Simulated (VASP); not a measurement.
Wanted: the native input for a VASP 6.6.1 run.

```
Task                               : single point
Functional                         : HSE06
Potentials or basis                : VASP PAW PBE potentials, release 64 (Bi_d, Te)
Cutoff                             : 520 eV
k mesh                             : 6 × 6 × 6
Occupations                        : fermi-dirac, width 0.05 eV
Spin                               : no spin polarisation
Dipole correction                  : no
Grid for exact exchange (PRECFOCK) : Normal
Further INCAR settings             : ALGO = Normal; EDIFF = 1e-06; NBANDS = 18
Share of exact exchange            : 0.25
Screening parameter                : 0.2079 1/Å
```

BiTe:

```
Bi Te
1.0
     0.00000    3.23500    3.23500
     3.23500    0.00000    3.23500
     3.23500    3.23500    0.00000
Bi Te
1 1
Direct
  0.00000 0.00000 0.00000
  0.50000 0.50000 0.50000
```

The input as run:

POSCAR

```
BiTe
1.0
    0.0000000000      3.2350000000      3.2350000000
    3.2350000000      0.0000000000      3.2350000000
    3.2350000000      3.2350000000      0.0000000000
Bi Te
1 1
Direct
    0.0000000000      0.0000000000      0.0000000000
    0.5000000000      0.5000000000      0.5000000000
```

INCAR.step1

```
PREC = Accurate ; ENCUT = 520
EDIFF = 1E-5 ; ISMEAR = -1
SIGMA = 0.05 ; LREAL = False
LASPH = True ; NELM = 80
ALGO = Normal ; ISIF = 2
LWAVE = True ; LCHARG = False
NBANDS = 18 ; GGA = PE
KPAR = 4
```

INCAR.step2

```
PREC = Accurate ; ENCUT = 520
EDIFF = 1E-6 ; ISMEAR = -1
SIGMA = 0.05 ; LREAL = False
LASPH = True ; NELM = 80
ALGO = Normal ; ISIF = 2
LWAVE = False ; LCHARG = False
GGA = PE ; LHFCALC = True
HFSCREEN = 0.2079 ; PRECFOCK = Normal
NBANDS = 18 ; ISTART = 1
KPAR = 4
```

KPOINTS

```
Automatic mesh
0
Gamma
  6 6 6
```

Potentials or basis: VASP PAW PBE potentials, release 64 (Bi_d, Te).

The run is started by

```console
$ cat potpaw_PBE.64/Bi_d/POTCAR potpaw_PBE.64/Te/POTCAR > POTCAR
$ cp INCAR.step1 INCAR
$ mpirun -np 4 vasp_std > vasp.out
$ cp INCAR.step2 INCAR
$ mpirun -np 4 vasp_std > vasp.out
```

Results of the run:

```json
{"Pressure": "-1.0 GPa", "Band gap on the k mesh": "zero (an odd number of electrons rules out a gap without spin polarisation)"}
```

Caveat: the PAW data sets were made with another functional, which shifts forces and pressure a little; spin-orbit coupling is left out, which moves the levels of the heavy elements; an odd number of electrons without spin polarisation forces a metal; a magnetic or distorted state may lie lower.

Run time: 47 min on 4 MPI ranks on Oxide Virtual Turin-like Processor (shared host), peak memory 0.32 GiB a rank.
